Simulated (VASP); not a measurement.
# SnH2 in VASP: single point with PBE

Aim: the single point of SnH2 with PBE.

All numbers are computed with VASP 6.6.1; they aren't measurements. Logs are shortened: lines on timing, memory, paths and dates and some standing lists are left out, and cuts for length are marked.

## 1. The cell of the first run

The typed cell holds 6 atoms: a = 5.267 Å, b = 5.267 Å, c = 3.401 Å, α = 90.00°, β = 90.00°, γ = 90.00°.

## 2. Single point, PBE

The input, INCAR:

```
ALGO = Normal
EDIFF = 1E-6
ENCUT = 500
GGA = PE
GGA_COMPAT = F
ISIF = 2
ISMEAR = 0
LASPH = T
LCHARG = F
LREAL = F
LWAVE = F
NBANDS = 25
NELM = 120
PREC = Accurate
SIGMA = 0.15
```

The input, KPOINTS:

```
k-points
0
Gamma
  3 3 3
```

The input, POSCAR:

```
SnH2
1.0
    5.2668993445      0.0000000000      0.0000000000
    0.0000000000      5.2668993445      0.0000000000
    0.0000000000      0.0000000000      3.4010986514
Sn H
2 4
Direct
    0.0000000000      0.0000000000      0.1007060592
    0.5000000000      0.5000000000      0.7043926874
    0.7500229158      0.7500229158      0.9024727834
    0.2499770842      0.2499770842      0.9024727834
    0.2499770842      0.7500229158      0.9024727834
    0.7500229158      0.2499770842      0.9024727834
```

Potentials or basis: VASP PAW PBE potentials, release 64 (Sn_d, H).

On the command line:

```bash
$ cat potpaw_PBE.64/Sn_d/POTCAR potpaw_PBE.64/H/POTCAR > POTCAR
$ mpirun -np 1 vasp_std > vasp.out
```

OUTCAR:

```text
EDIFF = 1E-6
   ENCUT = 500
   GGA = PE
   ISIF = 2
   ISMEAR = 0
   LASPH = T
   LREAL = F
   NELM = 120
   PREC = Accurate

 ion  position               nearest neighbor table
   1  0.000  0.000  0.101-   3 1.98   4 1.98   5 1.98   6 1.98
   2  0.500  0.500  0.704-   3 1.98   4 1.98   5 1.98   6 1.98
   3  0.750  0.750  0.902-   1 1.98   2 1.98
   4  0.250  0.250  0.902-   1 1.98   2 1.98
   5  0.250  0.750  0.902-   1 1.98   2 1.98
   6  0.750  0.250  0.902-   1 1.98   2 1.98

  LATTYP: Found a simple tetragonal cell.
 ALAT       =     5.2668993445
 C/A-ratio  =     0.6457496962

  Lattice vectors:

 A1 = (   5.2668993445,   0.0000000000,   0.0000000000)
 A2 = (   0.0000000000,   5.2668993445,   0.0000000000)
 A3 = (   0.0000000000,   0.0000000000,   3.4010986514)

Analysis of symmetry for initial positions (statically):
=====================================================================
 Subroutine PRICEL returns:
 Original cell was already a primitive cell.

 Routine SETGRP: Setting up the symmetry group for a
 simple tetragonal supercell.

 Subroutine GETGRP returns: Found  8 space group operations
 (whereof  8 operations were pure point group operations)
 out of a pool of 16 trial point group operations.

The static configuration has the point symmetry C_4v.

Analysis of symmetry for dynamics (positions and initial velocities):
=====================================================================
 Subroutine PRICEL returns:
 Original cell was already a primitive cell.

 Routine SETGRP: Setting up the symmetry group for a
 simple tetragonal supercell.

 Subroutine GETGRP returns: Found  8 space group operations
 (whereof  8 operations were pure point group operations)
 out of a pool of 16 trial point group operations.

The dynamic configuration has the point symmetry C_4v.

 Subroutine INISYM returns: Found  8 space group operations
 (whereof  8 operations are pure point group operations),
 and found     1 'primitive' translations

----------------------------------------------------------------------------------------

                                     Primitive cell

  volume of cell :      94.3473

  direct lattice vectors                    reciprocal lattice vectors
     5.266899344  0.000000000  0.000000000     0.189865030  0.000000000  0.000000000
     0.000000000  5.266899344  0.000000000     0.000000000  0.189865030  0.000000000
     0.000000000  0.000000000  3.401098651     0.000000000  0.000000000  0.294022639

  length of vectors
     5.266899344  5.266899344  3.401098651     0.189865030  0.189865030  0.294022639

  position of ions in fractional coordinates (direct lattice)
     0.000000000  0.000000000  0.100706059
     0.500000000  0.500000000  0.704392687
     0.750022916  0.750022916  0.902472783
     0.249977084  0.249977084  0.902472783
     0.249977084  0.750022916  0.902472783
     0.750022916  0.249977084  0.902472783

  ion indices of the primitive-cell ions
   primitive index   ion index
                 1           1
                 2           2
                 3           3
                 4           4
                 5           5
                 6           6

----------------------------------------------------------------------------------------

 KPOINTS: k-points

Automatic generation of k-mesh.
 Grid dimensions read from file:
 generate k-points for:    3    3    3

 Generating k-lattice:

  Cartesian coordinates                     Fractional coordinates (reciprocal lattice)
     0.063288343  0.000000000  0.000000000     0.333333333  0.000000000  0.000000000
     0.000000000  0.063288343  0.000000000     0.000000000  0.333333333  0.000000000
     0.000000000  0.000000000  0.098007546     0.000000000  0.000000000  0.333333333

  Length of vectors
     0.063288343  0.063288343  0.098007546

  Shift w.r.t. Gamma in fractional coordinates (k-lattice)
     0.000000000  0.000000000  0.000000000

 Subroutine IBZKPT returns following result:
 ===========================================

 Found      6 irreducible k-points:

 Following reciprocal coordinates:
            Coordinates               Weight
  0.000000  0.000000  0.000000      1.000000
  0.333333  0.000000  0.000000      4.000000
  0.333333  0.333333  0.000000      4.000000
  0.000000  0.000000  0.333333      2.000000
  0.333333  0.000000  0.333333      8.000000
  0.333333  0.333333  0.333333      8.000000
   k-points           NKPTS =      6   k-points in BZ     NKDIM =      6   number of bands    NBANDS=     25
   number of dos      NEDOS =    301   number of ions     NIONS =      6
   total plane-waves  NPLWV =  44800
   dimension x,y,z NGX =    40 NGY =   40 NGZ =   28
   dimension x,y,z NGXF=    80 NGYF=   80 NGZF=   56
   ions per type =               2   4
   NGX,Y,Z   is equivalent  to a cutoff of  12.63, 12.63, 13.69 a.u.
   NGXF,Y,Z  is equivalent  to a cutoff of  25.25, 25.25, 27.37 a.u.
 SYSTEM =  unknown system
   PREC   = accura    normal or accurate (medium, high low for compatibility)
   ISTART =      0    job   : 0-new  1-cont  2-samecut
   ICHARG =      2    charge: 1-file 2-atom 10-const
   ISPIN  =      1    spin polarized calculation?
   LNONCOLLINEAR =      F non collinear calculations
   LSORBIT =      F    spin-orbit coupling
   LASPH  =      T    aspherical Exc in radial PAW
   ENCUT  =  500.0 eV  36.75 Ry    6.06 a.u.   9.60  9.60  6.20*2*pi/ulx,y,z
   NELM   =    120;   NELMIN=  2; NELMDL= -5     # of ELM steps
   EDIFF  = 0.1E-05   stopping-criterion for ELM
   LREAL  =      F    real-space projection
   EDIFFG = 0.1E-04   stopping-criterion for IOM
   NSW    =      0    number of steps for IOM
   IBRION =     -1    ionic relax: 0-MD 1-quasi-New 2-CG
   NFREE  =      0    steps in history (QN), initial steepest desc. (CG)
   ISIF   =      2    stress and relaxation
   ISYM   =      2    0-nonsym 1-usesym 2-fastsym
   POTIM  = 0.5000    time-step for ionic-motion
   TEBEG  =    0.0;   TEEND  =   0.0 temperature during run
   PSTRESS=    0.0 pullay stress
   NELECT =      32.0000    total number of electrons
   NUPDOWN=      -1.0000    fix difference up-down
   EMIN   =  10.00;   EMAX   =-10.00  energy-range for DOS
   EFERMI =   0.00;   METHOD = LEGACY
   ISMEAR =     0;   SIGMA  =   0.15  broadening in eV -4-tet -1-fermi 0-gaus
   EFERMI_NEDOS =   21; number of points for ismear=-14 and -15
   IALGO  =     38    algorithm
   IMIX   =      4    mixing-type and parameters
     AMIX     =   0.40;   BMIX     =  1.00
     AMIX_MAG =   1.60;   BMIX_MAG =  1.00
  volume/ion in A,a.u.               =      15.72       106.11
  Fermi-wavevector in a.u.,A,eV,Ry     =   1.141691  2.157482 17.734613  1.303457
  Thomas-Fermi vector in A             =   2.278390
   LORBIT       =      0    0 simple, 1 ext, 2 COOP (PROOUT), +10 PAW based schemes
   GGA     = PE    functional components
   LHFCALC =     F    Hartree Fock is set to
   AEXX    =    0.0000 exact exchange contribution
   IVDW    =     0    specifies the selected vdW correction
   LEPSILON=     F    determine dielectric tensor
   LRPA    =     F    only Hartree local field effects (RPA)
 non-spin polarized calculation
 Gauss-broadening in eV      SIGMA  =   0.15
  energy-cutoff  :      500.00
  volume of cell :       94.35
 maximum number of plane-waves:      2425
 NGX is ok and might be reduce to    40
   NGX = 19   NGY = 19   NGZ = 13

 number of electron      31.9999996 magnetization

 Free energy of the ion-electron system (eV)
  ---------------------------------------------------
  ext. energy  EPLUGINS =         0.00000000
  ---------------------------------------------------
  free energy    TOTEN  =       -18.96239657 eV

  energy without entropy =      -18.93856265  energy(sigma->0) =      -18.95047961

 E-fermi :   3.3925     XC(G=0):  -8.4703

 val. band max:        3.3586886484   @ k =   0.3333   0.0000   0.3333
 cond. band min:       4.0933168796   @ k =   0.0000   0.0000   0.3333
 fundamental gap:      0.7346282313
 Fermi energy:         3.3924854622

 k-point     1 :       0.0000    0.0000    0.0000
  band No.  band energies     occupation
      1     -17.8879      2.00000
      2     -17.8805      2.00000
      3     -17.8753      2.00000
      4     -17.7986      2.00000
      5     -17.7986      2.00000
      6     -17.7980      2.00000
[... 17 lines left out ...]
     24      11.8562      0.00000
     25      14.1842      0.00000

 k-point     2 :       0.3333    0.0000    0.0000
  band No.  band energies     occupation
      1     -17.8796      2.00000
      2     -17.8771      2.00000
      3     -17.8681      2.00000
      4     -17.8262      2.00000
      5     -17.7938      2.00000
      6     -17.7913      2.00000
[... 17 lines left out ...]
     24      11.7285      0.00000
     25      12.9442      0.00000

 k-point     3 :       0.3333    0.3333    0.0000
  band No.  band energies     occupation
      1     -17.8823      2.00000
      2     -17.8799      2.00000
      3     -17.8526      2.00000
      4     -17.8304      2.00000
      5     -17.7996      2.00000
      6     -17.7917      2.00000
[... 17 lines left out ...]
     24      12.1985      0.00000
     25      12.6607      0.00000

 k-point     4 :       0.0000    0.0000    0.3333
  band No.  band energies     occupation
      1     -17.8753      2.00000
      2     -17.8283      2.00000
      3     -17.8283      2.00000
      4     -17.8134      2.00000
      5     -17.8134      2.00000
      6     -17.7990      2.00000
[... 17 lines left out ...]
     24      11.9130      0.00000
     25      12.9780      0.00000

 k-point     5 :       0.3333    0.0000    0.3333
  band No.  band energies     occupation
      1     -17.8672      2.00000
      2     -17.8442      2.00000
      3     -17.8281      2.00000
      4     -17.8218      2.00000
      5     -17.8076      2.00000
      6     -17.7977      2.00000
[... 17 lines left out ...]
     24      11.6182      0.00000
     25      12.0943      0.00000

 k-point     6 :       0.3333    0.3333    0.3333
  band No.  band energies     occupation
      1     -17.8566      2.00000
      2     -17.8441      2.00000
      3     -17.8289      2.00000
      4     -17.8208      2.00000
      5     -17.8135      2.00000
      6     -17.8059      2.00000
[... 17 lines left out ...]
     24      12.2528      0.00000
     25      12.7950      0.00000

------------------------ aborting loop because EDIFF is reached ----------------------------------------

  FORCE on cell =-STRESS in cart. coord.  units (eV):
  Direction    XX          YY          ZZ          XY          YZ          ZX
  --------------------------------------------------------------------------------------
  -------------------------------------------------------------------------------------
  Total       -0.2942838     -0.2942838     -0.1087005      0.0000000      0.0000000      0.0000000
  in kB       -4.9974413     -4.9974413     -1.8459200      0.0000000      0.0000000      0.0000000
  external PRESSURE =      -3.9469342 kB  Pullay stress =       0.0000000 kB

 VOLUME and BASIS-vectors are now :
 -----------------------------------------------------------------------------
  energy-cutoff  :      500.00
  volume of cell :       94.35
      direct lattice vectors                 reciprocal lattice vectors
     5.266899344  0.000000000  0.000000000     0.189865030  0.000000000  0.000000000
     0.000000000  5.266899344  0.000000000     0.000000000  0.189865030  0.000000000
     0.000000000  0.000000000  3.401098651     0.000000000  0.000000000  0.294022639

 POSITION                                       TOTAL-FORCE (eV/Angst)
 -----------------------------------------------------------------------------------
      0.00000      0.00000      0.34251         0.000000      0.000000     -0.009293
      2.63345      2.63345      2.39571         0.000000      0.000000      0.009293
      3.95030      3.95030      3.06940        -0.000392     -0.000392     -0.000000
      1.31660      1.31660      3.06940         0.000392      0.000392     -0.000000
      1.31660      3.95030      3.06940         0.000392     -0.000392     -0.000000
      3.95030      1.31660      3.06940        -0.000392      0.000392     -0.000000
 -----------------------------------------------------------------------------------
    total drift:                               -0.000000     -0.000000     -0.000039

  FREE ENERGIE OF THE ION-ELECTRON SYSTEM (eV)
  ---------------------------------------------------
  free  energy   TOTEN  =       -18.9623965666 eV

  energy  without entropy=      -18.9385626465  energy(sigma->0) =      -18.95047961
```

Run time: 24 s. Hardware: 1 thread of Intel Xeon 8259CL, shared host; peak memory 0.2 GiB.

What came out:

```yaml
Free_energy: -18.9624 eV
Pressure: -0.4 GPa
Largest_force: 0.009 eV/Å
Band_gap_on_the_k_mesh: zero (band 16 reaches 5.31 eV, above the bottom of band 17 at 3.36 eV)
```

Forces on the atoms (eV/Å):
```
Sn   0.000  0.000 -0.009
Sn   0.000  0.000  0.009
H    0.000  0.000  0.000
H    0.000  0.000  0.000
H    0.000  0.000  0.000
H    0.000  0.000  0.000
```

Caveat: the k points lie up to 0.62 Å⁻¹ apart; spin-orbit coupling is left out, which moves the levels of the heavy elements.
